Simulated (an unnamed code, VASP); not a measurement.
# Zr3Si2 in VASP and in the unnamed code

```xyz
10
Lattice="6.5003 0.0000 0.0000 0.0000 6.5003 0.0000 0.0000 0.0000 3.9360" Properties=species:S:1:pos:R:3 pbc="T T T"
Zr    1.1342    4.3843    1.9680
Zr    5.3662    2.1160    1.9680
Zr    2.1160    1.1342    1.9680
Zr    4.3843    5.3662    1.9680
Zr    0.0000    0.0000    0.0000
Zr    3.2502    3.2502    0.0000
Si    4.0457    0.7956    0.0000
Si    2.4546    5.7048    0.0000
Si    5.7048    4.0457    0.0000
Si    0.7956    2.4546    0.0000
```

Change from the starting cell: strain -0.080 along x and y, +0.080 along z, atoms carried along.

Alike in both runs: task single point; functional PBEsol; k mesh 6 × 6 × 12; occupations gaussian, width 0.15 eV; no spin polarisation.

|  | VASP | unnamed code |
| --- | --- | --- |
| version | VASP 6.6.1 | unnamed code |
| potentials or method | VASP PAW PBE potentials, release 64 (Zr_sv, Si) | scalar-relativistic, plane waves, PAW |
| plane-wave cutoff (eV) | 520 | 420 |
| valence electrons in the cell | 88 | 88 |

```tsv
	VASP	unnamed code	unnamed code less VASP
gap on the k mesh at the Fermi level (eV)	none	none	-
pressure (GPa)	19.3	19.1	-0.24
traceless stress, the component that is largest in VASP (GPa)	-19.81	-19.81	+0.007
rms of the force components (eV/Å)	0.144	0.144	+0.0009
```

VASP's potentials were made for PBE, not for PBEsol. Atom by atom the forces differ by 0.002 eV/Å (rms over components). A gap of «none» marks a metal or a gap that the smearing closes.

How long it took:

|  | VASP | unnamed code |
| --- | --- | --- |
| wall time | not given | 22 s |
| run on | 1 core | 2 threads |
| processor | Intel Xeon Platinum 8259CL (Skylake/Cascade Lake) | Arm Neoverse V1 |
| launch command | `mpirun -np 1 vasp_std > vasp.out` | `dft run input.yaml --threads 2 --pin off --max-ram 5120MiB --backend cpu --events-out ev --progress --plain --runs-dir out` |

Each time is that of a single run on a shared host, so it is rough. A run may also have computed things that aren't shown. The unnamed code was a development build.
